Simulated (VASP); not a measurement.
**Sn2H3Br: single point with PBE**

The system is Sn2H3Br.

```xyz
6
Lattice="4.1390 -1.8600 -0.3448 4.1390 1.8600 -0.3448 -0.6490 0.0000 6.8548" Properties=species:S:1:pos:R:3 pbc="T T T"
Sn    2.6067    0.0000    2.0293
Sn    5.0222    0.0000    4.1358
H     2.0475    0.0000    4.0313
H     5.5814    0.0000    2.1338
H    -0.3245    0.0000    3.4274
Br    0.0000    0.0000    0.0000
```

The cell was generated, and may not be a known phase.

```json
{
 "Program": "VASP 6.6.1",
 "Task": "single point",
 "Functional": "PBE",
 "Potentials or basis": "VASP PAW PBE potentials, release 64 (Sn_d, H, Br)",
 "Cutoff": "500 eV",
 "k mesh": "3 × 3 × 2",
 "Occupations": "gaussian, width 0.15 eV",
 "Spin": "no spin polarisation"
}
```

* Pressure: -0.1 GPa
* Largest force: 0.051 eV/Å
* Band gap on the k mesh: zero (bands 19 and 20 overlap by 0.18 eV)

Forces in eV/Å, atoms in the order of the input:
```
Sn  -0.028  0.000  0.017
Sn   0.028  0.000 -0.017
H   -0.005  0.000 -0.051
H    0.005  0.000  0.051
H    0.000  0.000  0.000
Br   0.000  0.000  0.000
```

Stress tensor (GPa, compression positive):
```
 0.00  0.00 -0.18
 0.00  0.33  0.00
-0.18  0.00 -0.49
```

Levels at points of the mesh, in eV from the Fermi level:
```csv
k point,band 16,band 17,band 18,band 19,band 20,band 21,band 22,band 23
"(0.00, 0.00, 0.00)",-2.20,-1.73,-1.72,-1.52,2.43,2.77,3.36,3.54
"(0.00, 0.00, 0.50)",-2.26,-1.71,-1.63,0.26,2.29,2.43,2.83,2.93
```

Run time: 38 s on 1 thread of Intel Xeon 8481C, on a shared host, peak memory 0.24 GiB.

Caveat: the k points lie up to 0.62 Å⁻¹ apart; semilocal functionals underestimate gaps, and a narrow one can read as zero; spin-orbit coupling is left out, which moves the levels of the heavy elements.
